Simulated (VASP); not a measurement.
InSb: single point with PBE

Crystal: InSb.

```
CELL_PARAMETERS angstrom
3.09102 0.00000 0.00000
0.00000 6.23383 0.00000
0.00000 0.00000 3.09075
ATOMIC_POSITIONS crystal
In 0.00000 0.00000 0.12457
Sb 0.00000 0.50000 0.12543
```

```yaml
Program: VASP 6.6.1
Task: single point
Functional: PBE
Potentials_or_basis: VASP PAW PBE potentials, release 64 (In_d, Sb)
Cutoff: 520 eV
k_mesh: 14 × 8 × 14
Occupations: gaussian, width 0.1 eV
Spin: no spin polarisation
Dipole_correction: no
Further_INCAR_settings: ALGO = Normal; EDIFF = 1e-06; NBANDS = 16
```

The pressure is 0.0 GPa and the band gap on the k mesh is zero (band 9 reaches 10.71 eV, above the bottom of band 10 at 4.93 eV).

Levels at points of the mesh, in eV from the Fermi level:
```csv
k point,band 7,band 8,band 9,band 10,band 11,band 12
"(0.00, 0.00, 0.00)",-6.80,-4.49,4.16,4.16,5.11,7.75
"(0.50, 0.00, 0.00)",-4.91,-3.35,-2.20,-1.56,3.00,6.26
"(0.00, 0.50, 0.00)",-8.02,-0.91,0.22,4.33,4.33,7.82
"(0.50, 0.50, 0.00)",-4.80,-4.64,-2.36,1.61,3.02,5.76
"(0.00, 0.00, 0.50)",-4.91,-3.35,-2.20,-1.56,3.00,6.26
"(0.50, 0.00, 0.50)",-2.80,-2.80,-0.04,0.51,0.98,0.98
"(0.00, 0.50, 0.50)",-4.80,-4.64,-2.36,1.62,3.02,5.76
"(0.50, 0.50, 0.50)",-2.60,-2.60,-1.61,0.30,0.30,3.14
```

Run time: 120 s on 1 thread of Intel Xeon 6975P-C (shared host), peak memory 0.43 GiB.

Caveat: spin-orbit coupling is left out, which moves the levels of the heavy elements.
